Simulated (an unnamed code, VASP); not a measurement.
# TiO2 in VASP and in the unnamed code

The input INCAR:

```
SYSTEM = TiO2
PREC = Accurate
ENCUT = 600
EDIFF = 1E-6
ISMEAR = 0
SIGMA = 0.05
LREAL = .FALSE.
LASPH = .TRUE.
NELM = 200
ALGO = Normal
ISIF = 2
LWAVE = .FALSE.
LCHARG = .FALSE.
LMAXMIX = 4
LDAU = .TRUE.
LDAUTYPE = 2
LDAUL = 2 -1
LDAUU = 4 0
LDAUJ = 0 0
LDAUPRINT = 1
GGA = PE
NBANDS = 33
GGA_COMPAT = .FALSE.
```

File KPOINTS:

```
regular mesh
0
G
  8 8 8
  0 0 0
```

Contents of POSCAR:

```
TiO2
1.0
   -2.0562453961      2.0562453961      4.2130411922
    2.0562453961     -2.0562453961      4.2130411922
    2.0562453961      2.0562453961     -4.2130411922
Ti O
2 4
Direct
    0.0000000000      0.0000000000      0.0000000000
    0.7500000000      0.2500000000      0.5000000000
    0.2052682436      0.2052682436      0.0000000000
    0.9552682436      0.4552682436      0.5000000000
    0.5447317564      0.0447317564      0.5000000000
    0.7947317564      0.7947317564      0.0000000000
```

Input for the unnamed code:

```yaml
crystal:
  lattice:
    - [-2.0562453961, 2.0562453961, 4.2130411922]
    - [2.0562453961, -2.0562453961, 4.2130411922]
    - [2.0562453961, 2.0562453961, -4.2130411922]
  atoms:
    - { symbol: Ti, position: [0.0, 0.0, 0.0] }
    - { symbol: Ti, position: [0.75, 0.25, 0.5] }
    - { symbol: O, position: [0.2052682436, 0.2052682436, 0.0] }
    - { symbol: O, position: [0.9552682436, 0.4552682436, 0.5] }
    - { symbol: O, position: [0.5447317564, 0.0447317564, 0.5] }
    - { symbol: O, position: [0.7947317564, 0.7947317564, 0.0] }
basis:
  ecutwfc: 520.0
kpoints:
  mp_grid: { grid: [8, 8, 8] }
hamiltonian:
  xc: pbe
  hubbard: { sites: [{ species: Ti, l: d, u_eff: 4.0 }] }
scf:
  occupations: { method: gaussian, width: 0.05 }
output:
  forces: true
  stress: true
  eigenvalues: true
  write_density: true
  write_potential: true
  elf: true
  volumetric_format: npy
```

Alike in both runs: task single point; functional PBE; k mesh 8 × 8 × 8; occupations gaussian, width 0.05 eV; no spin polarisation; Hubbard terms Ti d U = 4.0 eV.

|  | VASP | unnamed code |
| --- | --- | --- |
| version | VASP 6.6.1 | unnamed code |
| potentials or method | VASP PAW PBE potentials, release 64 (Ti_sv, O) | scalar-relativistic, plane waves, PAW |
| plane-wave cutoff (eV) | 600 | 520 |
| valence electrons in the cell | 48 | 48 |

|  | VASP | unnamed code | unnamed code less VASP |
| --- | --- | --- | --- |
| gap on the k mesh at the Fermi level (eV) | 2.64 | 2.78 | +0.132 |
| least direct gap on the mesh (eV) | 2.66 | 2.80 | +0.135 |
| pressure (GPa) | 25.4 | 21.5 | -3.86 |
| traceless stress, the component that is largest in VASP (GPa) | 62.79 | 58.10 | -4.691 |
| rms of the force components (eV/Å) | 2.635 | 2.376 | -0.2580 |

The programs project onto different local orbitals, so the same U acts differently, and such runs can settle in different states. Atom by atom the forces differ by 0.258 eV/Å (rms over components).

How long it took:

|  | VASP | unnamed code |
| --- | --- | --- |
| wall time | not given | 23 s |
| run on | 1 core | 2 threads |
| processor | virtual AMD Turin | Intel Xeon at 2.5 GHz (Skylake/Cascade Lake) |
| launch command | `mpirun -np 1 vasp_std > vasp.out` | `dft run input.yaml --threads 2 --pin off --max-ram 4096MiB --backend cpu --events-out ev --progress --plain --runs-dir out` |

Each run was timed once on a shared host, so it is rough. A run may also have computed things that aren't shown. The unnamed code was a development build.
